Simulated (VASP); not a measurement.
# AlCo (P4/mmm) in VASP: further runs, part 2 of 2

VASP 6.6.1. Earlier steps stand in the parts before.

**3. Single point, PBE (strain -0.0500 x Voigt [1, 0, 0, 0, 0, 0])**

Input file INCAR:

```
ALGO = Fast
EDIFF = 1E-6
ENCUT = 520
GGA = PE
ISIF = 2
ISMEAR = 0
LASPH = True
LCHARG = False
LREAL = False
LWAVE = False
NBANDS = 13
NELM = 80
PREC = Accurate
SIGMA = 0.15
```

Input file KPOINTS:

```
k-points
0
Gamma
  22 22 22
```

Input file POSCAR:

```
AlCo
1.0
    2.7093072889      0.0000000000      0.0000000000
    0.0000000000      2.8519024094      0.0000000000
    0.0000000000      0.0000000000      2.8519024094
Al Co
1 1
Direct
    0.0000000000      0.0000000000      0.0000000000
    0.5000000000      0.5000000000      0.5000000000
```

Potentials or basis: VASP PAW PBE potentials, release 64 (Al, Co).

Launch:

```bash
> cat potpaw_PBE.64/Al/POTCAR potpaw_PBE.64/Co/POTCAR > POTCAR
> mpirun -np 1 vasp_std > vasp.out
```

OUTCAR:

```text
EDIFF = 1E-6
   ENCUT = 520
   GGA = PE
   ISIF = 2
   ISMEAR = 0
   LASPH = True
   LREAL = False
   NELM = 80
   PREC = Accurate

 ion  position               nearest neighbor table
   1  0.000  0.000  0.000-   2 2.43   2 2.43   2 2.43   2 2.43   2 2.43   2 2.43   2 2.43   2 2.43

   2  0.500  0.500  0.500-   1 2.43   1 2.43   1 2.43   1 2.43   1 2.43   1 2.43   1 2.43   1 2.43

  LATTYP: Found a simple tetragonal cell.
 ALAT       =     2.8519024094
 C/A-ratio  =     0.9500000000

  Lattice vectors:

 A1 = (   0.0000000000,   2.8519024094,   0.0000000000)
 A2 = (   0.0000000000,   0.0000000000,   2.8519024094)
 A3 = (   2.7093072889,   0.0000000000,   0.0000000000)

Analysis of symmetry for initial positions (statically):
=====================================================================
 Subroutine PRICEL returns:
 Original cell was already a primitive cell.

 Routine SETGRP: Setting up the symmetry group for a
 simple tetragonal supercell.

 Subroutine GETGRP returns: Found 16 space group operations
 (whereof 16 operations were pure point group operations)
 out of a pool of 16 trial point group operations.

The static configuration has the point symmetry D_4h.

Analysis of symmetry for dynamics (positions and initial velocities):
=====================================================================
 Subroutine PRICEL returns:
 Original cell was already a primitive cell.

 Routine SETGRP: Setting up the symmetry group for a
 simple tetragonal supercell.

 Subroutine GETGRP returns: Found 16 space group operations
 (whereof 16 operations were pure point group operations)
 out of a pool of 16 trial point group operations.

The dynamic configuration has the point symmetry D_4h.

 Subroutine INISYM returns: Found 16 space group operations
 (whereof 16 operations are pure point group operations),
 and found     1 'primitive' translations

----------------------------------------------------------------------------------------

                                     Primitive cell

  volume of cell :      22.0357

  direct lattice vectors                    reciprocal lattice vectors
     2.709307289  0.000000000  0.000000000     0.369098036  0.000000000  0.000000000
     0.000000000  2.851902409  0.000000000     0.000000000  0.350643134  0.000000000
     0.000000000  0.000000000  2.851902409     0.000000000  0.000000000  0.350643134

  length of vectors
     2.709307289  2.851902409  2.851902409     0.369098036  0.350643134  0.350643134

  position of ions in fractional coordinates (direct lattice)
     0.000000000  0.000000000  0.000000000
     0.500000000  0.500000000  0.500000000

  ion indices of the primitive-cell ions
   primitive index   ion index
                 1           1
                 2           2

----------------------------------------------------------------------------------------

 KPOINTS: k-points

Automatic generation of k-mesh.
 Grid dimensions read from file:
 generate k-points for:   22   22   22

 Generating k-lattice:

  Cartesian coordinates                     Fractional coordinates (reciprocal lattice)
     0.016777183  0.000000000  0.000000000     0.045454545  0.000000000  0.000000000
[... 42 lines left out ...]
   number of dos      NEDOS =    301   number of ions     NIONS =      2
   total plane-waves  NPLWV =  11520
   dimension x,y,z NGX =    20 NGY =   24 NGZ =   24
   dimension x,y,z NGXF=    40 NGYF=   48 NGZF=   48
   ions per type =               1   1
   NGX,Y,Z   is equivalent  to a cutoff of  12.27, 13.99, 13.99 a.u.
   NGXF,Y,Z  is equivalent  to a cutoff of  24.54, 27.98, 27.98 a.u.
 SYSTEM =  unknown system
   PREC   = accura    normal or accurate (medium, high low for compatibility)
   ISTART =      0    job   : 0-new  1-cont  2-samecut
   ICHARG =      2    charge: 1-file 2-atom 10-const
   ISPIN  =      1    spin polarized calculation?
   LNONCOLLINEAR =      F non collinear calculations
   LSORBIT =      F    spin-orbit coupling
   LASPH  =      T    aspherical Exc in radial PAW
   ENCUT  =  520.0 eV  38.22 Ry    6.18 a.u.   5.04  5.30  5.30*2*pi/ulx,y,z
   NELM   =     80;   NELMIN=  2; NELMDL= -5     # of ELM steps
   EDIFF  = 0.1E-05   stopping-criterion for ELM
   LREAL  =      F    real-space projection
   EDIFFG = 0.1E-04   stopping-criterion for IOM
   NSW    =      0    number of steps for IOM
   IBRION =     -1    ionic relax: 0-MD 1-quasi-New 2-CG
   NFREE  =      0    steps in history (QN), initial steepest desc. (CG)
   ISIF   =      2    stress and relaxation
   ISYM   =      2    0-nonsym 1-usesym 2-fastsym
   POTIM  = 0.5000    time-step for ionic-motion
   TEBEG  =    0.0;   TEEND  =   0.0 temperature during run
   PSTRESS=    0.0 pullay stress
   NELECT =      12.0000    total number of electrons
   NUPDOWN=      -1.0000    fix difference up-down
   EMIN   =  10.00;   EMAX   =-10.00  energy-range for DOS
   EFERMI =   0.00;   METHOD = LEGACY
   ISMEAR =     0;   SIGMA  =   0.15  broadening in eV -4-tet -1-fermi 0-gaus
   EFERMI_NEDOS =   21; number of points for ismear=-14 and -15
   IALGO  =     68    algorithm
   IMIX   =      4    mixing-type and parameters
     AMIX     =   0.40;   BMIX     =  1.00
     AMIX_MAG =   1.60;   BMIX_MAG =  1.00
  volume/ion in A,a.u.               =      11.02        74.35
  Fermi-wavevector in a.u.,A,eV,Ry     =   1.336881  2.526339 24.317020  1.787251
  Thomas-Fermi vector in A             =   2.465473
   LORBIT       =      0    0 simple, 1 ext, 2 COOP (PROOUT), +10 PAW based schemes
   GGA     = PE    functional components
   LHFCALC =     F    Hartree Fock is set to
   AEXX    =    0.0000 exact exchange contribution
   IVDW    =     0    specifies the selected vdW correction
   LEPSILON=     F    determine dielectric tensor
   LRPA    =     F    only Hartree local field effects (RPA)
 non-spin polarized calculation
 RMM-DIIS sequential band-by-band and
 Gauss-broadening in eV      SIGMA  =   0.15
  energy-cutoff  :      520.00
  volume of cell :       22.04
 maximum number of plane-waves:       614
   NGX = 11   NGY = 11   NGZ = 11

 number of electron      12.0000002 magnetization

 Free energy of the ion-electron system (eV)
  ---------------------------------------------------
  ext. energy  EPLUGINS =         0.00000000
  ---------------------------------------------------
  free energy    TOTEN  =       -11.93138318 eV

  energy without entropy =      -11.92068458  energy(sigma->0) =      -11.92603388

 E-fermi :  11.2045     XC(G=0): -12.5066

 val. band max:       11.1991021480   @ k =   0.4091   0.4545   0.0455
 cond. band min:      11.2091761785   @ k =   0.4091   0.5000   0.1364
 fundamental gap:      0.0100740305
 Fermi energy:        11.2045277562

 k-point     1 :       0.0000    0.0000    0.0000
  band No.  band energies     occupation
      1      -0.1653      2.00000
      2       8.0125      2.00000
      3       8.1154      2.00000
      4      10.2141      2.00000
      5      10.4380      2.00000
      6      10.4380      2.00000
      7      16.8321      0.00000
      8      16.8321      0.00000
      9      18.8108      0.00000
     10      20.0020      0.00000
     11      20.2692      0.00000
     12      27.4938      0.00000
     13      32.7003      0.00000
[... 354 lines left out ...]
  band No.  band energies     occupation
      1       4.5335      2.00000
      2       4.7429      2.00000
      3       8.7728      2.00000
      4       9.3019      2.00000
      5       9.3169      2.00000
      6      10.3575      2.00000
      7      11.7980      0.00000
      8      19.6058      0.00000
      9      21.3250      0.00000
     10      21.7279      0.00000
     11      23.2898      0.00000
     12      23.3242      0.00000
     13      27.1128      0.00000

 [... further k-points ...]

------------------------ aborting loop because EDIFF is reached ----------------------------------------

  FORCE on cell =-STRESS in cart. coord.  units (eV):
  Direction    XX          YY          ZZ          XY          YZ          ZX
  --------------------------------------------------------------------------------------
  -------------------------------------------------------------------------------------
  Total        2.4963656      0.8722490      0.8722490      0.0000000      0.0000000     -0.0000000
  in kB      181.5060837     63.4195962     63.4195962      0.0000000      0.0000000     -0.0000000
  external PRESSURE =     102.7817587 kB  Pullay stress =       0.0000000 kB

 VOLUME and BASIS-vectors are now :
 -----------------------------------------------------------------------------
  energy-cutoff  :      520.00
  volume of cell :       22.04
      direct lattice vectors                 reciprocal lattice vectors
     2.709307289  0.000000000  0.000000000     0.369098036  0.000000000  0.000000000
     0.000000000  2.851902409  0.000000000     0.000000000  0.350643134  0.000000000
     0.000000000  0.000000000  2.851902409     0.000000000  0.000000000  0.350643134

 POSITION                                       TOTAL-FORCE (eV/Angst)
 -----------------------------------------------------------------------------------
      0.00000      0.00000      0.00000         0.000000      0.000000      0.000000
      1.35465      1.42595      1.42595         0.000000      0.000000      0.000000
 -----------------------------------------------------------------------------------
    total drift:                               -0.000000      0.000000      0.000000

  FREE ENERGIE OF THE ION-ELECTRON SYSTEM (eV)
  ---------------------------------------------------
  free  energy   TOTEN  =       -11.9313831768 eV

  energy  without entropy=      -11.9206845765  energy(sigma->0) =      -11.92603388
```

stdout:

```text
POSCAR found type information on POSCAR AlCo
 POSCAR found :  2 types and       2 ions
 scaLAPACK will be used
 LDA part: xc-table for (Slater+PW92), standard interpolation
 POSCAR, INCAR and KPOINTS ok, starting setup
 FFT: planning ... GRIDC
 FFT: planning ... GRID_SOFT
 FFT: planning ... GRID
 WAVECAR not read
 entering main loop
WARNING in EDDRMM: call to ZHEGV failed, returncode =   8  4     13
WARNING in EDDRMM: call to ZHEGV failed, returncode =   6  3     12
WARNING in EDDRMM: call to ZHEGV failed, returncode =   8  4     13
```

It took 2.8 min on 1 thread of AMD EPYC 9R45 (Zen 5), shared host; peak memory 0.35 GiB.

What came out:

* Free energy: -11.9314 eV
* Pressure: 10.3 GPa
* Band gap on the k mesh: zero (bands 6 and 7 overlap by 2.70 eV)

Stress tensor (GPa, compression positive):
```
18.15  0.00  0.00
 0.00  6.34  0.00
 0.00  0.00  6.34
```

Levels at points of the mesh, in eV from the Fermi level:
```tsv
k point	band 4	band 5	band 6	band 7	band 8	band 9
(0.00, 0.00, 0.00)	-0.99	-0.77	-0.77	5.63	5.63	7.61
(0.50, 0.00, 0.00)	-1.89	-1.89	-0.83	0.60	8.53	10.46
(0.00, 0.50, 0.00)	-1.93	-1.52	-0.66	0.09	8.44	10.30
(0.50, 0.50, 0.00)	-2.43	-1.69	-1.64	-0.16	2.83	3.96
(0.00, 0.50, 0.50)	-2.98	-1.36	-1.36	-0.32	2.29	3.46
(0.50, 0.50, 0.50)	-0.26	-0.05	2.38	2.38	2.59	4.64
```

Caveat: the cell differs from its parent crystal (strain -0.0500 x Voigt [1, 0, 0, 0, 0, 0]); the stress differs along the axes, from 6 to 18 GPa; the run has no spin polarisation. Spin polarisation is off, so any magnetic state and its effect on volume and gap are missing.
